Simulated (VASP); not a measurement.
# Ca2AsF (R-3m) in VASP: a series of runs, part 3 of 3

VASP 6.6.1. Earlier steps stand in the parts before.

### 4 Single point, PBE

INCAR

```
SYSTEM = Ca2AsF
ALGO     = Normal         ! electronic algorithm
EDIFF    = 1E-6           ! SCF threshold, eV
ENCUT    = 520            ! plane-wave cutoff, eV
GGA      = PE             ! functional
ISIF     = 2              ! what is computed and relaxed
ISMEAR   = 0              ! smearing method
LASPH    = .True.         ! aspherical terms in the spheres
LCHARG   = .False.        ! write CHGCAR
LREAL    = .False.        ! projectors in reciprocal space
LWAVE    = .False.        ! write WAVECAR
NBANDS   = 24             ! bands
NELM     = 100            ! most SCF steps
PREC     = Accurate       ! precision mode
SIGMA    = 0.02           ! smearing width, eV
```

KPOINTS

```
k-points
0
Gamma
  12 12 12
  0 0 0
```

POSCAR

```
Ca2AsF
1.0
    2.0903864564      1.2068851833      5.9821655020
   -2.0903864564      1.2068851833      5.9821655020
    0.0000000000     -2.4137703667      5.9821655020
Ca As F
2 1 1
Direct
    0.2510753973      0.2510753973      0.2510753973
    0.7489246027      0.7489246027      0.7489246027
    0.5000000000      0.5000000000      0.5000000000
    0.0000000000      0.0000000000      0.0000000000
```

Potentials or basis: VASP PAW PBE potentials, release 64 (Ca_sv, As, F).

Started as:

```bash
cat potpaw_PBE.64/Ca_sv/POTCAR potpaw_PBE.64/As/POTCAR potpaw_PBE.64/F/POTCAR > POTCAR
mpirun -np 1 vasp_std > vasp.out
```

OUTCAR:

```text
SYSTEM = Ca2AsF
   EDIFF = 1E-6
   ENCUT = 520
   GGA = PE
   ISIF = 2
   ISMEAR = 0
   LASPH = .True.
   LREAL = .False.
   NELM = 100
   PREC = Accurate

 ion  position               nearest neighbor table
   1  0.251  0.251  0.251-   3 2.85   3 2.85   3 2.85
   2  0.749  0.749  0.749-   3 2.85   3 2.85   3 2.85
   3  0.500  0.500  0.500-   1 2.85   1 2.85   2 2.85   2 2.85   1 2.85   2 2.85
   4  0.000  0.000  0.000-

  LATTYP: Found a trigonal (rhomboedric) cell.
 ALAT       =     6.4507822375
 COS(alpha) =     0.7899810907

  Lattice vectors:

 A1 = (   2.0903864564,   1.2068851833,   5.9821655020)
 A2 = (  -2.0903864564,   1.2068851833,   5.9821655020)
 A3 = (   0.0000000000,  -2.4137703667,   5.9821655020)

Analysis of symmetry for initial positions (statically):
=====================================================================
 Subroutine PRICEL returns:
 Original cell was already a primitive cell.

 Routine SETGRP: Setting up the symmetry group for a
 trigonal (rhombohedral) supercell.

 Subroutine GETGRP returns: Found 12 space group operations
 (whereof 12 operations were pure point group operations)
 out of a pool of 12 trial point group operations.

The static configuration has the point symmetry D_3d.

Analysis of symmetry for dynamics (positions and initial velocities):
=====================================================================
 Subroutine PRICEL returns:
 Original cell was already a primitive cell.

 Routine SETGRP: Setting up the symmetry group for a
 trigonal (rhombohedral) supercell.

 Subroutine GETGRP returns: Found 12 space group operations
 (whereof 12 operations were pure point group operations)
 out of a pool of 12 trial point group operations.

The dynamic configuration has the point symmetry D_3d.

 Subroutine INISYM returns: Found 12 space group operations
 (whereof 12 operations are pure point group operations),
 and found     1 'primitive' translations

----------------------------------------------------------------------------------------

                                     Primitive cell

  volume of cell :      90.5529

  direct lattice vectors                    reciprocal lattice vectors
     2.090386456  1.206885183  5.982165502     0.239190222  0.138096539  0.055721182
    -2.090386456  1.206885183  5.982165502    -0.239190222  0.138096539  0.055721182
     0.000000000 -2.413770367  5.982165502     0.000000000 -0.276193078  0.055721182

  length of vectors
     6.450782238  6.450782238  6.450782238     0.281757815  0.281757815  0.281757815

  position of ions in fractional coordinates (direct lattice)
     0.251075397  0.251075397  0.251075397
     0.748924603  0.748924603  0.748924603
     0.500000000  0.500000000  0.500000000
     0.000000000  0.000000000  0.000000000

  ion indices of the primitive-cell ions
   primitive index   ion index
                 1           1
                 2           2
                 3           3
                 4           4

----------------------------------------------------------------------------------------

 KPOINTS: k-points

Automatic generation of k-mesh.
 Grid dimensions read from file:
 generate k-points for:   12   12   12

 Generating k-lattice:

  Cartesian coordinates                     Fractional coordinates (reciprocal lattice)
     0.019932518  0.011508045  0.004643432     0.083333333  0.000000000 -0.000000000
    -0.019932518  0.011508045  0.004643432     0.000000000  0.083333333 -0.000000000
     0.000000000 -0.023016090  0.004643432     0.000000000  0.000000000  0.083333333

  Length of vectors
     0.023479818  0.023479818  0.023479818

  Shift w.r.t. Gamma in fractional coordinates (k-lattice)
     0.000000000  0.000000000  0.000000000

 Subroutine IBZKPT returns following result:
 ===========================================

 Found    189 irreducible k-points:

 Following reciprocal coordinates:
            Coordinates               Weight
  0.000000  0.000000  0.000000      1.000000
  0.083333  0.000000 -0.000000      6.000000
  0.166667  0.000000 -0.000000      6.000000
  0.250000 -0.000000 -0.000000      6.000000
  0.333333  0.000000 -0.000000      6.000000
  0.416667  0.000000 -0.000000      6.000000
[... 16 lines left out ...]
  0.500000  0.166667 -0.000000     12.000000
 -0.416667  0.166667  0.000000     12.000000
 [... further k-points ...]
   k-points           NKPTS =    189   k-points in BZ     NKDIM =    189   number of bands    NBANDS=     24
   number of dos      NEDOS =    301   number of ions     NIONS =      4
   total plane-waves  NPLWV = 110592
   dimension x,y,z NGX =    48 NGY =   48 NGZ =   48
   dimension x,y,z NGXF=    96 NGYF=   96 NGZF=   96
   ions per type =               2   1   1
   NGX,Y,Z   is equivalent  to a cutoff of  12.37, 12.37, 12.37 a.u.
   NGXF,Y,Z  is equivalent  to a cutoff of  24.74, 24.74, 24.74 a.u.
 SYSTEM =  Ca2AsF
   PREC   = accura    normal or accurate (medium, high low for compatibility)
   ISTART =      0    job   : 0-new  1-cont  2-samecut
   ICHARG =      2    charge: 1-file 2-atom 10-const
   ISPIN  =      1    spin polarized calculation?
   LNONCOLLINEAR =      F non collinear calculations
   LSORBIT =      F    spin-orbit coupling
   LASPH  =      T    aspherical Exc in radial PAW
   ENCUT  =  520.0 eV  38.22 Ry    6.18 a.u.  11.99 11.99 11.99*2*pi/ulx,y,z
   NELM   =    100;   NELMIN=  2; NELMDL= -5     # of ELM steps
   EDIFF  = 0.1E-05   stopping-criterion for ELM
   LREAL  =      F    real-space projection
[... 7 lines left out ...]
   TEBEG  =    0.0;   TEEND  =   0.0 temperature during run
   PSTRESS=    0.0 pullay stress
   NELECT =      32.0000    total number of electrons
   NUPDOWN=      -1.0000    fix difference up-down
   EMIN   =  10.00;   EMAX   =-10.00  energy-range for DOS
   EFERMI =   0.00;   METHOD = LEGACY
   ISMEAR =     0;   SIGMA  =   0.02  broadening in eV -4-tet -1-fermi 0-gaus
   EFERMI_NEDOS =   21; number of points for ismear=-14 and -15
   IALGO  =     38    algorithm
   IMIX   =      4    mixing-type and parameters
     AMIX     =   0.40;   BMIX     =  1.00
     AMIX_MAG =   1.60;   BMIX_MAG =  1.00
  volume/ion in A,a.u.               =      22.64       152.77
  Fermi-wavevector in a.u.,A,eV,Ry     =   1.157419  2.187205 18.226632  1.339620
  Thomas-Fermi vector in A             =   2.294031
   LORBIT       =      0    0 simple, 1 ext, 2 COOP (PROOUT), +10 PAW based schemes
   GGA     = PE    functional components
   LHFCALC =     F    Hartree Fock is set to
   AEXX    =    0.0000 exact exchange contribution
   IVDW    =     0    specifies the selected vdW correction
   LEPSILON=     F    determine dielectric tensor
   LRPA    =     F    only Hartree local field effects (RPA)
 non-spin polarized calculation
 Gauss-broadening in eV      SIGMA  =   0.02
  energy-cutoff  :      520.00
  volume of cell :       90.55
 maximum number of plane-waves:      2465
   NGX = 23   NGY = 23   NGZ = 23

 number of electron      32.0000002 magnetization

 Free energy of the ion-electron system (eV)
  ---------------------------------------------------
  ext. energy  EPLUGINS =         0.00000000
  ---------------------------------------------------
  free energy    TOTEN  =       -18.21470468 eV

  energy without entropy =      -18.21470468  energy(sigma->0) =      -18.21470468

 E-fermi :   3.0659     XC(G=0):  -8.9984

 val. band max:        2.8897544466   @ k =   0.0000   0.0000   0.0000
 cond. band min:       3.7327241346   @ k =   0.0000   0.0000   0.0000
 fundamental gap:      0.8429696880
 Fermi energy:         3.0659278885

 k-point     1 :       0.0000    0.0000    0.0000
  band No.  band energies     occupation
      1     -37.7262      2.00000
      2     -37.7067      2.00000
      3     -20.6277      2.00000
      4     -18.8446      2.00000
      5     -18.7278      2.00000
      6     -18.7077      2.00000
[... 16 lines left out ...]
     23       7.9104      0.00000
     24       8.0689      0.00000
[... 598 lines left out ...]
      2     -37.7110      2.00000
      3     -20.6288      2.00000
      4     -18.8169      2.00000
      5     -18.8027      2.00000
      6     -18.7654      2.00000
[... 16 lines left out ...]
     23       7.9016      0.00000
     24       8.2064      0.00000

 [... further k-points ...]

------------------------ aborting loop because EDIFF is reached ----------------------------------------

  FORCE on cell =-STRESS in cart. coord.  units (eV):
  Direction    XX          YY          ZZ          XY          YZ          ZX
  --------------------------------------------------------------------------------------
  -------------------------------------------------------------------------------------
  Total        0.0772024      0.0772024      0.0340547     -0.0000000     -0.0000000      0.0000000
  in kB        1.3659644      1.3659644      0.6025394     -0.0000000     -0.0000000      0.0000000
  external PRESSURE =       1.1114894 kB  Pullay stress =       0.0000000 kB

 VOLUME and BASIS-vectors are now :
 -----------------------------------------------------------------------------
  energy-cutoff  :      520.00
  volume of cell :       90.55
      direct lattice vectors                 reciprocal lattice vectors
     2.090386456  1.206885183  5.982165502     0.239190222  0.138096539  0.055721182
    -2.090386456  1.206885183  5.982165502    -0.239190222  0.138096539  0.055721182
     0.000000000 -2.413770367  5.982165502     0.000000000 -0.276193078  0.055721182

 POSITION                                       TOTAL-FORCE (eV/Angst)
 -----------------------------------------------------------------------------------
      0.00000     -0.00000      4.50592        -0.000000     -0.000000      0.021709
      0.00000     -0.00000     13.44057        -0.000000      0.000000     -0.021709
      0.00000     -0.00000      8.97325        -0.000000      0.000000      0.000000
      0.00000      0.00000      0.00000         0.000000      0.000000      0.000000
 -----------------------------------------------------------------------------------
    total drift:                               -0.000000      0.000000     -0.000000

  FREE ENERGIE OF THE ION-ELECTRON SYSTEM (eV)
  ---------------------------------------------------
  free  energy   TOTEN  =       -18.2147046807 eV

  energy  without entropy=      -18.2147046807  energy(sigma->0) =      -18.21470468
```

It took 5.2 min on 1 thread of Intel Xeon 6975P-C (Granite Rapids), shared host; peak memory 0.62 GiB.

What came out:

```yaml
Free_energy: -18.2147 eV
Pressure: 0.1 GPa
Largest_force: 0.022 eV/Å
Band_gap_on_the_k_mesh: 0.84 eV
```

Forces in eV/Å, atoms in the order of the input:
```
Ca   0.000  0.000  0.022
Ca   0.000  0.000 -0.022
As   0.000  0.000  0.000
F    0.000  0.000  0.000
```

Stress tensor (GPa, compression positive):
```
0.14 0.00 0.00
0.00 0.14 0.00
0.00 0.00 0.06
```

A k mesh can miss the band edges.

### 5 Summary

```tsv
task	cell	k mesh	cutoff (eV)	smearing	gap on the mesh (eV)	pressure (GPa)	largest force (eV/Å)
single point	a = 6.497 Å, angles 37.3°, 4 atoms, atomic positions A	6 × 6 × 6	520	gaussian 0.1 eV	0.79	0.3	0.04
relaxation of cell and atoms	relaxed from a = 7.007 Å, angles 32.5°, 4 atoms, atomic positions B	6 × 6 × 6	600	gaussian 0.1 eV	0.81	0.0	0.01
single point	a = 6.451 Å, angles 37.8°, 4 atoms, atomic positions C	12 × 12 × 12	520	gaussian 0.02 eV	0.84	0.1	0.02
```

Alike in all rows: level PBE; potentials or basis VASP PAW PBE potentials, release 64 (Ca_sv, As, F); no spin polarisation.

Caveats: semilocal functionals underestimate gaps, and a narrow one can read as zero (at least some runs).

Absolute energies hang on the potentials; compare differences alone.
